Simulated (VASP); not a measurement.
Set up this calculation in VASP 6.6.1, as the native input.

| Quantity | Value |
| --- | --- |
| Task | single point |
| Functional | PBEsol |
| Potentials or basis | VASP PAW PBE potentials, release 64 (As) |
| Cutoff | 400 eV |
| k mesh | 12 × 12 × 1 |
| Occupations | gaussian, width 0.03 eV |
| Spin | no spin polarisation |
| Dipole correction | yes |
| Further INCAR settings | ALGO = Normal; EDIFF = 1e-06; NBANDS = 12; NELMDL = -8 |

The structure of As lies in POSCAR:

```
As
1.0
    3.5595565951      0.0000000000      0.0000000000
   -1.7797782976      3.0826664376      0.0000000000
    0.0000000000      0.0000000000     17.3716714632
As
2
Direct
    0.3333333333      0.6666666667      0.4605198767
    0.6666666667      0.3333333333      0.5394801233
```

These files were run (other wordings do the same):

INCAR

```
PREC     = Accurate       # precision mode
ENCUT    = 400            # plane-wave cutoff, eV
EDIFF    = 1E-6           # SCF threshold, eV
ISMEAR   = 0              # smearing method
SIGMA    = 0.03           # smearing width, eV
LREAL    = F              # projectors in reciprocal space
LASPH    = T              # aspherical terms in the spheres
NELM     = 120            # most SCF steps
ALGO     = Normal         # electronic algorithm
ISIF     = 2              # what is computed and relaxed
LWAVE    = F              # write WAVECAR
LCHARG   = F              # write CHGCAR
LDIPOL   = T            
IDIPOL   = 3            
DIPOL    = 0.5 0.5 0.500
GGA      = PS             # functional
NBANDS   = 12             # bands
GGA_COMPAT= F            
NELMDL   = -8
```

KPOINTS

```
regular mesh
0
Gamma
  12 12 1
```

Potentials or basis: VASP PAW PBE potentials, release 64 (As).

The run is started by

```sh
$ cat potpaw_PBE.64/As/POTCAR > POTCAR
$ mpirun -np 1 vasp_std > vasp.out
```

It gave:

* Largest force: 0.297 eV/Å
* Band gap on the k mesh: 1.59 eV (least direct gap 2.06 eV)

Caveat: the PAW data sets were made with another functional, which shifts forces and pressure a little.

Run time: 33 s on 1 thread of Intel(R) Xeon(R) Processor (Emerald Rapids) (shared host), peak memory 0.24 GiB.
